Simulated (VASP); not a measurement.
# AgO2 (P4_2/mnm) in VASP: single point with PBE

Aim: the single point of AgO2 with PBE.

All numbers are computed with VASP 6.6.1; they aren't measurements. Logs are shortened: lines on timing, memory, paths and dates and some standing lists are left out, and cuts for length are marked.

## 1. The cell of the first run

The structure is tetragonal, space group P4_2/mnm (No. 136). The conventional cell has a = 4.689 Å, b = 4.689 Å, c = 3.307 Å, α = 90.00°, β = 90.00°, γ = 90.00°. Ag (site symmetry mmm) has 6 O at 2.06 to 2.07 Å within 2.7 Å. Within 2.7 Å of O (site symmetry m2m) lie 3 Ag at 2.06 to 2.07 Å and 1 O at 2.51 Å.

## 2. Single point, PBE

File INCAR:

```
SYSTEM = AgO2
PREC     = Accurate       ! precision mode
ENCUT    = 600            ! plane-wave cutoff, eV
EDIFF    = 1E-6           ! SCF threshold, eV
ISMEAR   = 0              ! smearing method
SIGMA    = 0.2            ! smearing width, eV
LREAL    = .FALSE.        ! projectors in reciprocal space
LASPH    = .TRUE.         ! aspherical terms in the spheres
NELM     = 120            ! most SCF steps
ALGO     = Normal         ! electronic algorithm
ISIF     = 2              ! what is computed and relaxed
LWAVE    = .FALSE.        ! write WAVECAR
LCHARG   = .TRUE.         ! write CHGCAR
GGA      = PE             ! functional
LELF     = .TRUE.         ! ELF
LVHAR    = .TRUE.       
NBANDS   = 32             ! bands
GGA_COMPAT= .FALSE.
```

File KPOINTS:

```
regular mesh
0
G
  4 4 5
  0 0 0
```

File POSCAR:

```
AgO2
1.0
    4.6892132250      0.0000000000      0.0000000000
    0.0000000000      4.6892132250      0.0000000000
    0.0000000000      0.0000000000      3.3070319596
Ag O
2 4
Direct
    0.0000000000      0.0000000000      0.0000000000
    0.5000000000      0.5000000000      0.5000000000
    0.1890201675      0.8109798325      0.5000000000
    0.8109798325      0.1890201675      0.5000000000
    0.6890201675      0.6890201675      0.0000000000
    0.3109798325      0.3109798325      0.0000000000
```

Potentials or basis: VASP PAW PBE potentials, release 64 (Ag, O).

Command:

```console
$ cat potpaw_PBE.64/Ag/POTCAR potpaw_PBE.64/O/POTCAR > POTCAR
$ mpirun -np 1 vasp_std > vasp.out
```

OUTCAR:

```text
SYSTEM = AgO2
   PREC = Accurate
   ENCUT = 600
   EDIFF = 1E-6
   ISMEAR = 0
   LREAL = .FALSE.
   LASPH = .TRUE.
   NELM = 120
   ISIF = 2
   GGA = PE

 ion  position               nearest neighbor table
   1  0.000  0.000  0.000-   5 2.06   6 2.06   3 2.07   4 2.07   3 2.07   4 2.07
   2  0.500  0.500  0.500-   3 2.06   4 2.06   5 2.07   6 2.07   5 2.07   6 2.07
   3  0.189  0.811  0.500-   2 2.06   1 2.07   1 2.07
   4  0.811  0.189  0.500-   2 2.06   1 2.07   1 2.07
   5  0.689  0.689  0.000-   1 2.06   2 2.07   2 2.07
   6  0.311  0.311  0.000-   1 2.06   2 2.07   2 2.07

  LATTYP: Found a simple tetragonal cell.
 ALAT       =     4.6892132250
 C/A-ratio  =     0.7052423937

  Lattice vectors:

 A1 = (   4.6892132250,   0.0000000000,   0.0000000000)
 A2 = (   0.0000000000,   4.6892132250,   0.0000000000)
 A3 = (   0.0000000000,   0.0000000000,   3.3070319596)

Analysis of symmetry for initial positions (statically):
=====================================================================
 Subroutine PRICEL returns:
 Original cell was already a primitive cell.

 Routine SETGRP: Setting up the symmetry group for a
 simple tetragonal supercell.

 Subroutine GETGRP returns: Found 16 space group operations
 (whereof  8 operations were pure point group operations)
 out of a pool of 16 trial point group operations.

The static configuration has the point symmetry D_2h.
 The point group associated with its full space group is D_4h.

Analysis of symmetry for dynamics (positions and initial velocities):
=====================================================================
 Subroutine PRICEL returns:
 Original cell was already a primitive cell.

 Routine SETGRP: Setting up the symmetry group for a
 simple tetragonal supercell.

 Subroutine GETGRP returns: Found 16 space group operations
 (whereof  8 operations were pure point group operations)
 out of a pool of 16 trial point group operations.

The dynamic configuration has the point symmetry D_2h.
 The point group associated with its full space group is D_4h.

 Subroutine INISYM returns: Found 16 space group operations
 (whereof  8 operations are pure point group operations),
 and found     1 'primitive' translations

----------------------------------------------------------------------------------------

                                     Primitive cell

  volume of cell :      72.7174

  direct lattice vectors                    reciprocal lattice vectors
     4.689213225  0.000000000  0.000000000     0.213255391  0.000000000  0.000000000
     0.000000000  4.689213225  0.000000000     0.000000000  0.213255391  0.000000000
     0.000000000  0.000000000  3.307031960     0.000000000  0.000000000  0.302385950

  length of vectors
     4.689213225  4.689213225  3.307031960     0.213255391  0.213255391  0.302385950

  position of ions in fractional coordinates (direct lattice)
     0.000000000  0.000000000  0.000000000
     0.500000000  0.500000000  0.500000000
     0.189020167  0.810979833  0.500000000
     0.810979833  0.189020167  0.500000000
     0.689020167  0.689020167  0.000000000
     0.310979833  0.310979833  0.000000000

  ion indices of the primitive-cell ions
   primitive index   ion index
                 1           1
                 2           2
                 3           3
                 4           4
                 5           5
                 6           6

----------------------------------------------------------------------------------------

 KPOINTS: regular mesh

Automatic generation of k-mesh.
 Grid dimensions read from file:
 generate k-points for:    4    4    5

 Generating k-lattice:

  Cartesian coordinates                     Fractional coordinates (reciprocal lattice)
     0.053313848  0.000000000  0.000000000     0.250000000  0.000000000  0.000000000
     0.000000000  0.053313848  0.000000000     0.000000000  0.250000000  0.000000000
     0.000000000  0.000000000  0.060477190     0.000000000  0.000000000  0.200000000

  Length of vectors
     0.053313848  0.053313848  0.060477190

  Shift w.r.t. Gamma in fractional coordinates (k-lattice)
     0.000000000  0.000000000  0.000000000

 Subroutine IBZKPT returns following result:
 ===========================================

 Found     18 irreducible k-points:

 Following reciprocal coordinates:
            Coordinates               Weight
  0.000000  0.000000  0.000000      1.000000
  0.250000  0.000000  0.000000      4.000000
  0.500000  0.000000  0.000000      2.000000
  0.250000  0.250000  0.000000      4.000000
  0.500000  0.250000  0.000000      4.000000
  0.500000  0.500000  0.000000      1.000000
[... 10 lines left out ...]
  0.500000  0.250000  0.400000      8.000000
  0.500000  0.500000  0.400000      2.000000
   k-points           NKPTS =     18   k-points in BZ     NKDIM =     18   number of bands    NBANDS=     32
   number of dos      NEDOS =    301   number of ions     NIONS =      6
   total plane-waves  NPLWV =  44800
   dimension x,y,z NGX =    40 NGY =   40 NGZ =   28
   dimension x,y,z NGXF=    80 NGYF=   80 NGZF=   56
   ions per type =               2   4
   NGX,Y,Z   is equivalent  to a cutoff of  14.18, 14.18, 14.08 a.u.
   NGXF,Y,Z  is equivalent  to a cutoff of  28.36, 28.36, 28.15 a.u.
 SYSTEM =  AgO2
   PREC   = accura    normal or accurate (medium, high low for compatibility)
   ISTART =      0    job   : 0-new  1-cont  2-samecut
   ICHARG =      2    charge: 1-file 2-atom 10-const
   ISPIN  =      1    spin polarized calculation?
   LNONCOLLINEAR =      F non collinear calculations
   LSORBIT =      F    spin-orbit coupling
   LASPH  =      T    aspherical Exc in radial PAW
   ENCUT  =  600.0 eV  44.10 Ry    6.64 a.u.   9.37  9.37  6.60*2*pi/ulx,y,z
   NELM   =    120;   NELMIN=  2; NELMDL= -5     # of ELM steps
   EDIFF  = 0.1E-05   stopping-criterion for ELM
   LREAL  =      F    real-space projection
   EDIFFG = 0.1E-04   stopping-criterion for IOM
   NSW    =      0    number of steps for IOM
   IBRION =     -1    ionic relax: 0-MD 1-quasi-New 2-CG
   NFREE  =      0    steps in history (QN), initial steepest desc. (CG)
   ISIF   =      2    stress and relaxation
   ISYM   =      2    0-nonsym 1-usesym 2-fastsym
   POTIM  = 0.5000    time-step for ionic-motion
   TEBEG  =    0.0;   TEEND  =   0.0 temperature during run
   PSTRESS=    0.0 pullay stress
   NELECT =      46.0000    total number of electrons
   NUPDOWN=      -1.0000    fix difference up-down
   EMIN   =  10.00;   EMAX   =-10.00  energy-range for DOS
   EFERMI =   0.00;   METHOD = LEGACY
   ISMEAR =     0;   SIGMA  =   0.20  broadening in eV -4-tet -1-fermi 0-gaus
   EFERMI_NEDOS =   21; number of points for ismear=-14 and -15
   IALGO  =     38    algorithm
   IMIX   =      4    mixing-type and parameters
     AMIX     =   0.40;   BMIX     =  1.00
     AMIX_MAG =   1.60;   BMIX_MAG =  1.00
  volume/ion in A,a.u.               =      12.12        81.79
  Fermi-wavevector in a.u.,A,eV,Ry     =   1.405340  2.655707 26.871231  1.974980
  Thomas-Fermi vector in A             =   2.527811
   LORBIT       =      0    0 simple, 1 ext, 2 COOP (PROOUT), +10 PAW based schemes
   GGA     = PE    functional components
   LHFCALC =     F    Hartree Fock is set to
   AEXX    =    0.0000 exact exchange contribution
   IVDW    =     0    specifies the selected vdW correction
   LEPSILON=     F    determine dielectric tensor
   LRPA    =     F    only Hartree local field effects (RPA)
 non-spin polarized calculation
 Gauss-broadening in eV      SIGMA  =   0.20
  energy-cutoff  :      600.00
  volume of cell :       72.72
 maximum number of plane-waves:      2447
 NGX is ok and might be reduce to    40

 number of electron      46.0000030 magnetization

 Free energy of the ion-electron system (eV)
  ---------------------------------------------------
  ext. energy  EPLUGINS =         0.00000000
  ---------------------------------------------------
  free energy    TOTEN  =       -23.47767373 eV

  energy without entropy =      -23.40448941  energy(sigma->0) =      -23.44108157

 E-fermi :   3.4802     XC(G=0): -11.0220

 val. band max:        3.4268969105   @ k =   0.2500   0.2500   0.2000
 cond. band min:       3.4899347601   @ k =   0.0000   0.0000   0.4000
 fundamental gap:      0.0630378496
 Fermi energy:         3.4802021545

 k-point     1 :       0.0000    0.0000    0.0000
  band No.  band energies     occupation
      1     -14.8109      2.00000
      2     -13.8402      2.00000
      3     -13.2717      2.00000
      4     -13.2717      2.00000
      5      -4.0474      2.00000
      6      -3.7031      2.00000
[... 24 lines left out ...]
     31      17.1538      0.00000
     32      17.7209      0.00000

 k-point     2 :       0.2500    0.0000    0.0000
  band No.  band energies     occupation
      1     -14.6508      2.00000
      2     -13.9087      2.00000
      3     -13.3811      2.00000
      4     -13.3199      2.00000
      5      -3.7270      2.00000
      6      -3.3510      2.00000
[... 24 lines left out ...]
     31      17.3864      0.00000
     32      17.4831      0.00000

 k-point     3 :       0.5000    0.0000    0.0000
  band No.  band energies     occupation
      1     -14.2529      2.00000
      2     -14.2529      2.00000
      3     -13.4095      2.00000
      4     -13.4095      2.00000
      5      -3.0379      2.00000
      6      -3.0379      2.00000
[... 24 lines left out ...]
     31      17.5888      0.00000
     32      17.5888      0.00000

 k-point     4 :       0.2500    0.2500    0.0000
  band No.  band energies     occupation
      1     -14.5357      2.00000
      2     -13.9941      2.00000
      3     -13.4252      2.00000
      4     -13.3230      2.00000
      5      -3.9023      2.00000
      6      -3.1219      2.00000
[... 24 lines left out ...]
     31      17.3377      0.00000
     32      17.4629      0.00000

 k-point     5 :       0.5000    0.2500    0.0000
  band No.  band energies     occupation
      1     -14.2566      2.00000
      2     -14.2566      2.00000
      3     -13.3914      2.00000
      4     -13.3914      2.00000
      5      -3.5540      2.00000
      6      -3.5540      2.00000
[... 374 lines left out ...]
     31      17.4418      0.00000
     32      17.4418      0.00000

 k-point    16 :       0.2500    0.2500    0.4000
  band No.  band energies     occupation
      1     -13.9774      2.00000
      2     -13.7149      2.00000
      3     -13.6722      2.00000
      4     -13.5287      2.00000
      5      -3.1026      2.00000
      6      -2.9495      2.00000
[... 24 lines left out ...]
     31      15.5994      0.00000
     32      16.5626      0.00000

 k-point    17 :       0.5000    0.2500    0.4000
  band No.  band energies     occupation
      1     -13.8436      2.00000
      2     -13.8436      2.00000
      3     -13.6007      2.00000
      4     -13.6007      2.00000
      5      -2.9890      2.00000
      6      -2.9890      2.00000
[... 24 lines left out ...]
     31      16.1073      0.00000
     32      16.1073      0.00000

 k-point    18 :       0.5000    0.5000    0.4000
  band No.  band energies     occupation
      1     -13.8662      2.00000
      2     -13.8662      2.00000
      3     -13.5684      2.00000
      4     -13.5684      2.00000
      5      -2.8952      2.00000
      6      -2.8952      2.00000
[... 24 lines left out ...]
     31      16.2159      0.00000
     32      16.2159      0.00000

------------------------ aborting loop because EDIFF is reached ----------------------------------------

  FORCE on cell =-STRESS in cart. coord.  units (eV):
  Direction    XX          YY          ZZ          XY          YZ          ZX
  --------------------------------------------------------------------------------------
  -------------------------------------------------------------------------------------
  Total       -0.1891037     -0.1891037      0.2093771     -0.0000000      0.0000000      0.0000000
  in kB       -4.1665076     -4.1665076      4.6131914     -0.0000000      0.0000000      0.0000000
  external PRESSURE =      -1.2399413 kB  Pullay stress =       0.0000000 kB

 VOLUME and BASIS-vectors are now :
 -----------------------------------------------------------------------------
  energy-cutoff  :      600.00
  volume of cell :       72.72
      direct lattice vectors                 reciprocal lattice vectors
     4.689213225  0.000000000  0.000000000     0.213255391  0.000000000  0.000000000
     0.000000000  4.689213225  0.000000000     0.000000000  0.213255391  0.000000000
     0.000000000  0.000000000  3.307031960     0.000000000  0.000000000  0.302385950

 POSITION                                       TOTAL-FORCE (eV/Angst)
 -----------------------------------------------------------------------------------
      0.00000      0.00000      0.00000         0.000000     -0.000000      0.000000
      2.34461      2.34461      1.65352         0.000000     -0.000000      0.000000
      0.88636      3.80286      1.65352        -0.002515      0.002515      0.000000
      3.80286      0.88636      1.65352         0.002515     -0.002515      0.000000
      3.23096      3.23096      0.00000        -0.002515     -0.002515      0.000000
      1.45825      1.45825      0.00000         0.002515      0.002515      0.000000
 -----------------------------------------------------------------------------------
    total drift:                                0.000000     -0.000000     -0.000000

  FREE ENERGIE OF THE ION-ELECTRON SYSTEM (eV)
  ---------------------------------------------------
  free  energy   TOTEN  =       -23.4776737326 eV

  energy  without entropy=      -23.4044894067  energy(sigma->0) =      -23.44108157
```

Wall time 69 s (1 thread of Intel Xeon 8481C, shared host); peak memory 0.21 GiB.

What came out:

| Quantity | Value |
| --- | --- |
| Free energy | -23.4777 eV |
| Pressure | -0.1 GPa |
| Largest force | 0.004 eV/Å |
| Band gap on the k mesh | zero (bands 23 and 24 overlap by 1.27 eV) |

Forces in eV/Å, atoms in the order of the input:
```
Ag   0.000  0.000  0.000
Ag   0.000  0.000  0.000
O   -0.003  0.003  0.000
O    0.003 -0.003  0.000
O   -0.003 -0.003  0.000
O    0.003  0.003  0.000
```

Levels at points of the mesh, in eV from the Fermi level:
| k point | band 20 | band 21 | band 22 | band 23 | band 24 | band 25 | band 26 | band 27 |
| --- | --- | --- | --- | --- | --- | --- | --- | --- |
| (0.00, 0.00, 0.00) | -0.72 | -0.72 | -0.62 | -0.17 | 1.44 | 1.44 | 1.93 | 5.34 |
| (0.50, 0.00, 0.00) | -1.35 | -0.67 | -0.67 | 0.93 | 0.93 | 1.22 | 1.22 | 7.88 |
| (0.50, 0.50, 0.00) | -1.42 | -0.27 | -0.27 | -0.09 | -0.09 | 1.41 | 1.41 | 9.13 |

Caveat: the k points lie up to 0.38 Å⁻¹ apart, too coarse for converged energies and pressures of a metal.

The gap in the log of VASP goes by the Fermi energy; the results here count the filled bands.